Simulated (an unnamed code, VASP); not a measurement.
**Re2Te: VASP beside the unnamed code**

```
Re Te
1.0
     0.00000    3.06267    3.06267
     3.06267    0.00000    3.06267
     3.06267    3.06267    0.00000
Re Te
2 1
Direct
  0.25000 0.25000 0.25000
  0.75000 0.75000 0.75000
  0.00000 0.00000 0.00000
```

Alike in both runs: functional PBE; k mesh 14 × 14 × 14; occupations gaussian, width 0.1 eV; no spin polarisation.

The unnamed code relaxed the structure, and its values are those at the end. VASP's run is a single point on that final structure, the one shown.

|  | VASP | unnamed code |
| --- | --- | --- |
| version | VASP 6.6.1 | unnamed code |
| potentials or method | VASP PAW PBE potentials, release 64 (Re, Te) | scalar-relativistic, plane waves, PAW |
| plane-wave cutoff (eV) | 600 | 420 |
| valence electrons in the cell | 20 | 46 |

```tsv
	VASP	unnamed code	unnamed code less VASP
gap on the k mesh at the Fermi level (eV)	none	none	-
pressure (GPa)	0.1	0.0	-0.12
```

A gap of «none» marks a metal or a gap that the smearing closes. VASP's potentials hold 20 valence electrons a cell and the unnamed code's 46, so a difference there can come from the potentials and not from the codes.

Spin-orbit coupling is off throughout.

Cost of the runs:

|  | VASP | unnamed code |
| --- | --- | --- |
| wall time | not given | 16 s |
| run on | 1 core | 1 thread |
| processor | Intel Xeon Platinum 8175M (Skylake/Cascade Lake) | Intel Xeon 6975P-C (Granite Rapids) |
| launch command | `mpirun -np 1 vasp_std > vasp.out` | `dft run input.yaml --threads 1 --pin off --max-ram 2560MiB --backend cpu --events-out ev --progress --plain --runs-dir out` |

Each time is that of a single run on a shared host, so it is rough. The unnamed code's time covers its whole relaxation, of 4 steps. The unnamed code was a development build. These times show the scale of the cost.
